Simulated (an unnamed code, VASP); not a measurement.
# One calculation of EuS, two programs

Contents of POSCAR:

```
EuS
1.0
    0.0000000000      2.9818913016      2.9818913016
    2.9818913016      0.0000000000      2.9818913016
    2.9818913016      2.9818913016      0.0000000000
Eu S
1 1
Direct
    0.5000000000      0.5000000000      0.5000000000
    0.0000000000      0.0000000000      0.0000000000
```

INCAR.step1

```
ALGO = Normal
EDIFF = 1E-5
ENCUT = 800
GGA = PE
GGA_COMPAT = False
ISMEAR = 0
ISPIN = 2
LASPH = True
LCHARG = False
LDAU = True
LDAUJ = 0 0
LDAUL = 3 -1
LDAUTYPE = 2
LDAUU = 4 0
LMAXMIX = 6
LREAL = False
LWAVE = True
MAGMOM = 7.57 -0.08
NBANDS = 22
NELM = 200
PREC = Accurate
SIGMA = 0.05
```

Contents of INCAR.step2:

```
ALGO = Normal
BPARAM = 11.95
CPARAM = 0.0093
EDIFF = 1E-6
ENCUT = 800
GGA_COMPAT = False
ISIF = 2
ISMEAR = 0
ISPIN = 2
ISTART = 1
IVDW_NL = 2
LASPH = True
LCHARG = False
LDAU = True
LDAUJ = 0 0
LDAUL = 3 -1
LDAUPRINT = 1
LDAUTYPE = 2
LDAUU = 4 0
LMAXMIX = 6
LMIXTAU = True
LORBIT = 11
LREAL = False
LUSE_VDW = True
LWAVE = False
MAGMOM = 7.57 -0.08
METAGGA = R2SCAN
NBANDS = 22
NELM = 200
PREC = Accurate
SIGMA = 0.05
```

The input KPOINTS:

```
k-points
0
Gamma
  8 8 8
```

Input for the unnamed code:

```yaml
crystal:
  lattice:
    - [0.0, 2.9818913016, 2.9818913016]
    - [2.9818913016, 0.0, 2.9818913016]
    - [2.9818913016, 2.9818913016, 0.0]
  atoms:
    - { symbol: Eu, position: [0.5, 0.5, 0.5], spin: 7.56 }
    - { symbol: S, position: [0.0, 0.0, 0.0] }
basis:
  ecutwfc: 500
  ecutrho_ratio: 4
kpoints:
  mp_grid: { grid: [8, 8, 8] }
hamiltonian:
  xc: r2scan
  dispersion: rvv10
  hubbard:
    sites:
      - { species: Eu, l: f, u_eff: 4.0, starting_ns: start.occupation_matrices }
    ns_hold: { iters: 6 }
scf:
  occupations: { method: gaussian, width: 0.05 }
  lower_state_search: "off"
output:
  forces: true
  stress: true
  eigenvalues: true
  populations: true
  hubbard: { sites: [{ species: Eu, l: f }] }
magnetization:
  spin_polarized: true
```

Alike in both runs: task single point; functional r2SCAN; dispersion rVV10; k mesh 8 × 8 × 8; occupations gaussian, width 0.05 eV; collinear spin; Hubbard terms Eu f U = 4.0 eV.

```csv
,VASP,unnamed code
version,VASP 6.6.1,unnamed code
potentials or method,"VASP PAW PBE potentials, release 64 (Eu, S)","scalar-relativistic, plane waves, PAW"
plane-wave cutoff (eV),800,500
valence electrons in the cell,23,23
```

|  | VASP | unnamed code | unnamed code less VASP |
| --- | --- | --- | --- |
| gap on the k mesh at the Fermi level (eV) | 0.11 | 0.46 | +0.354 |
| least direct gap on the mesh (eV) | 0.32 | 0.75 | +0.438 |
| pressure (GPa) | -1.0 | -1.1 | -0.03 |
| net moment per atom (μB) | 3.50 | 3.50 | 0.000 |
| size of the moment on the site where the two differ most (μB) | 6.62 | 6.88 | +0.262 |

VASP's potentials were made for PBE, not for r2SCAN. Site moments also hang on the region over which each program counts them. The programs project onto different local orbitals, so the same U acts differently, and such runs can settle in different states. The unnamed code's warnings: stability check not made.

Neither program's run includes spin-orbit coupling.

Run times:

|  | unnamed code | VASP |
| --- | --- | --- |
| wall time | 5 s | not given |
| run on | 4 threads | 1 core |
| processor | Intel Xeon Platinum 8488C (Sapphire Rapids) | AMD EPYC 9755 |
| launch command | `dft run input.yaml --threads 4 --pin off --max-ram 6144MiB --backend cpu --events-out ev --progress --plain --runs-dir out` | `mpirun -np 1 vasp_std > vasp.out` |

Each run was timed once on a host shared with other jobs, which can slow it. A time includes anything else that the run computed. The unnamed code was a development build.
